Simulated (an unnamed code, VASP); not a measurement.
Ba4N: VASP beside the unnamed code

The input INCAR:

```
SYSTEM = Ba4N
ALGO = Normal
EDIFF = 1E-7
EDIFFG = -0.01
ENCUT = 600
GGA = PE
IBRION = 2
ISIF = 3
ISMEAR = 0
LASPH = .TRUE.
LCHARG = .FALSE.
LREAL = .FALSE.
LWAVE = .FALSE.
NELM = 80
NSW = 100
PREC = Accurate
SIGMA = 0.1
```

Contents of KPOINTS:

```
k-points
0
G
  6 6 6
  0 0 0
```

Contents of POSCAR:

```
Ba4N
1.0
    5.9010935050      0.0000000000      0.0000000000
    0.0000000000      5.9010935050      0.0000000000
    0.0000000000      0.0000000000      5.9010935050
Ba N
4 1
Direct
    0.0000000000      0.5000000000      0.5000000000
    0.5000000000      0.0000000000      0.5000000000
    0.5000000000      0.5000000000      0.0000000000
    0.0000000000      0.0000000000      0.0000000000
    0.5000000000      0.5000000000      0.5000000000
```

Input for the unnamed code:

```yaml
crystal:
  lattice:
    - [5.901093505, 0.0, 0.0]
    - [0.0, 5.901093505, 0.0]
    - [0.0, 0.0, 5.901093505]
  atoms:
    - { symbol: Ba, position: [0.0, 0.5, 0.5] }
    - { symbol: Ba, position: [0.5, 0.0, 0.5] }
    - { symbol: Ba, position: [0.5, 0.5, 0.0] }
    - { symbol: Ba, position: [0.0, 0.0, 0.0] }
    - { symbol: "N", position: [0.5, 0.5, 0.5] }
basis:
  ecutwfc: 420
kpoints:
  mp_grid: { grid: [6, 6, 6] }
hamiltonian:
  xc: pbe
scf:
  occupations: { method: gaussian, width: 0.1 }
output:
  forces: true
  stress: true
  eigenvalues: true
  write_density: true
  write_potential: true
  elf: true
  volumetric_format: npy
relax:
  adjacent_minimum: "off"
  f_tol: 0.01
  max_steps: 80
  cell: { stress_tol: 0.05 }
```

Alike in both runs: task relaxation of cell and atoms; functional PBE; k mesh 6 × 6 × 6; occupations gaussian, width 0.1 eV; no spin polarisation.

|  | VASP | unnamed code |
| --- | --- | --- |
| version | VASP 6.6.1 | unnamed code |
| potentials or method | VASP PAW PBE potentials, release 64 (Ba_sv, N) | scalar-relativistic, plane waves, PAW |
| plane-wave cutoff (eV) | 600 | 420 |
| valence electrons in the cell | 45 | 45 |

```csv
,VASP,unnamed code,unnamed code less VASP
"gap on the k mesh at the Fermi level, each at its own relaxed structure (eV)",none,none,-
relaxed volume (Å³/atom),42.31,41.37,-0.937
relaxed length of the cell vector where the two differ most in proportion (Å),5.958,5.914,-0.0443
```

A gap of «none» marks a metal or a gap that the smearing closes.

Neither program's run includes spin-orbit coupling.

Cost of the runs:

- unnamed code: 21 s of wall time on 1 thread of an Intel Xeon Platinum 8488C (Sapphire Rapids), started by `dft run input.yaml --threads 1 --pin off --max-ram 2048MiB --backend cpu --events-out ev --progress --plain --runs-dir out`.

Each time is that of a single run on a host shared with other jobs, which can slow it. The unnamed code's time covers its whole relaxation, of 3 steps. The unnamed code was a development build. These times show the scale of the cost.
